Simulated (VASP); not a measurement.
ReS2, 24 atoms in the cell. The cell holds a sheet with vacuum, 24 atoms: a = 6.361 Å, b = 6.465 Å, c = 23.000 Å, α = 90.00°, β = 90.00°, γ = 61.12°. 

| Quantity | Value |
| --- | --- |
| Program | VASP 6.6.1 |
| Task | single point |
| Functional | r2SCAN |
| Dispersion | rVV10 |
| Potentials or basis | VASP PAW PBE potentials, release 64 (Re, S) |
| Cutoff | 520 eV |
| k mesh | 4 × 4 × 1 |
| Occupations | gaussian, width 0.01 eV |
| Spin | no spin polarisation |
| Dipole correction | no |
| Further INCAR settings | LREAL = Auto; ALGO = Normal; EDIFF = 1e-07; NBANDS = 94 |

Potentials or basis: VASP PAW PBE potentials, release 64 (Re, S).

Run with:

```console
$ cat potpaw_PBE.64/Re/POTCAR potpaw_PBE.64/S/POTCAR > POTCAR
$ cp INCAR.step1 INCAR
$ mpirun -np 1 vasp_std > vasp.out
$ cp INCAR.step2 INCAR
$ mpirun -np 1 vasp_std > vasp.out
```

Hardware: 1 × NVIDIA H100 80GB with 1 thread of AMD EPYC 7R13 Processor (Zen 3), on a shared host.

Task: Estimate the wall time of this run.

Result: Run time: 16 min on 1 × NVIDIA H100 80GB with 1 thread of AMD EPYC 7R13 Processor (Zen 3) (shared host), peak memory 2 GiB. Counts: k points 10.
